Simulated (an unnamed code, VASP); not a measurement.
**One calculation of Fe, two programs**

File INCAR:

```
SYSTEM = Fe
PREC = Accurate
ENCUT = 520
EDIFF = 1E-6
ISMEAR = 0
SIGMA = 0.1
LREAL = .FALSE.
LASPH = .TRUE.
NELM = 150
ALGO = Normal
ISIF = 2
LWAVE = .FALSE.
LCHARG = .FALSE.
ISPIN = 2
MAGMOM = 4 4 4 4 4 4
LORBIT = 11
LMAXMIX = 4
GGA = PE
NBANDS = 37
```

Contents of KPOINTS:

```
Automatic mesh
0
G
  6 6 6
  0 0 0
```

POSCAR

```
Fe
1.0
    4.3275929355      2.4985369462      1.1322085892
   -4.3275929355      2.4985369462      1.1322085892
    0.0000000000     -4.9970738925      1.1322085892
Fe
6
Direct
    0.5845000000      0.3510000000      0.2465000000
    0.2465000000      0.5845000000      0.3510000000
    0.3510000000      0.2465000000      0.5845000000
    0.4155000000      0.6490000000      0.7535000000
    0.7535000000      0.4155000000      0.6490000000
    0.6490000000      0.7535000000      0.4155000000
```

Input for the unnamed code:

```yaml
crystal:
  lattice:
    - [4.3275929355, 2.4985369462, 1.1322085892]
    - [-4.3275929355, 2.4985369462, 1.1322085892]
    - [0.0, -4.9970738925, 1.1322085892]
  atoms:
    - { symbol: Fe, position: [0.5845, 0.351, 0.2465], spin: 4.0 }
    - { symbol: Fe, position: [0.2465, 0.5845, 0.351], spin: 4.0 }
    - { symbol: Fe, position: [0.351, 0.2465, 0.5845], spin: 4.0 }
    - { symbol: Fe, position: [0.4155, 0.649, 0.7535], spin: 4.0 }
    - { symbol: Fe, position: [0.7535, 0.4155, 0.649], spin: 4.0 }
    - { symbol: Fe, position: [0.649, 0.7535, 0.4155], spin: 4.0 }
basis:
  ecutwfc: 420
kpoints:
  mp_grid: { grid: [6, 6, 6] }
hamiltonian:
  xc: pbe
scf:
  occupations: { method: gaussian, width: 0.1 }
  lower_state_search: "off"
output:
  forces: true
  stress: true
  eigenvalues: true
  populations: true
magnetization:
  spin_polarized: true
```

Alike in both runs: task single point; functional PBE; k mesh 6 × 6 × 6; occupations gaussian, width 0.1 eV; collinear spin.

|  | VASP | unnamed code |
| --- | --- | --- |
| version | VASP 6.6.1 | unnamed code |
| potentials or method | VASP PAW PBE potentials, release 64 (Fe), cutoff 520 eV | scalar-relativistic, plane waves, PAW |
| valence electrons in the cell | 48 | 96 |

```tsv
	VASP	unnamed code	unnamed code less VASP
gap on the k mesh at the Fermi level (eV)	none	none	-
rms of the force components (eV/Å)	8.610	9.993	+1.3834
net moment per atom (μB)	0.24	0.23	-0.011
size of the moment on the site where the two differ most (μB)	0.23	0.18	-0.047
```

Site moments also hang on the region over which each program counts them. Atom by atom the forces differ by 1.388 eV/Å (rms over components). A gap of «none» marks a metal or a gap that the smearing closes. VASP's potentials hold 48 valence electrons a cell and the unnamed code's 96, so a difference there can come from the potentials and not from the codes. The unnamed code's warnings: seeded moment not kept.
